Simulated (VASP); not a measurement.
Here is a VASP 6.6.1 calculation.

Contents of INCAR:

```
SYSTEM = Bi2B
PREC = Accurate
ENCUT = 500
EDIFF = 1E-6
ISMEAR = 0
SIGMA = 0.1
LREAL = .FALSE.
LASPH = .TRUE.
NELM = 120
ALGO = Normal
ISIF = 2
LWAVE = .FALSE.
LCHARG = .TRUE.
GGA = PE
LELF = .TRUE.
LVHAR = .TRUE.
NBANDS = 42
GGA_COMPAT = .FALSE.
```

KPOINTS

```
Automatic mesh
0
G
  4 4 4
  0 0 0
```

Contents of POSCAR:

```
Bi2B
1.0
    0.0000000000      4.1277002100      4.1277002100
    4.1277002100      0.0000000000      4.1277002100
    4.1277002100      4.1277002100      0.0000000000
B Bi
2 4
Direct
    0.0000000000      0.0000000000      0.0000000000
    0.2500000000      0.2500000000      0.2500000000
    0.6250000000      0.6250000000      0.6250000000
    0.1250000000      0.6250000000      0.6250000000
    0.6250000000      0.6250000000      0.1250000000
    0.6250000000      0.1250000000      0.6250000000
```

Potentials or basis: VASP PAW PBE potentials, release 64 (B, Bi_d).

The run is started by

```bash
$ cat potpaw_PBE.64/B/POTCAR potpaw_PBE.64/Bi_d/POTCAR > POTCAR
$ mpirun -np 1 vasp_std > vasp.out
```

(1) Predict the band gap on the k mesh.

(2) Predict the pressure.

Results:

(1) zero (bands 33 and 34 overlap by 0.92 eV).

(2) 20.5 GPa.

Caveat: the cell stands under pressure; spin-orbit coupling is left out, which moves the levels of the heavy elements.

Cost: the PBE single point behind this (6 atoms in its input) took 70 s of wall time on one MPI rank of Intel Xeon (Emerald Rapids). The host was shared with other jobs.
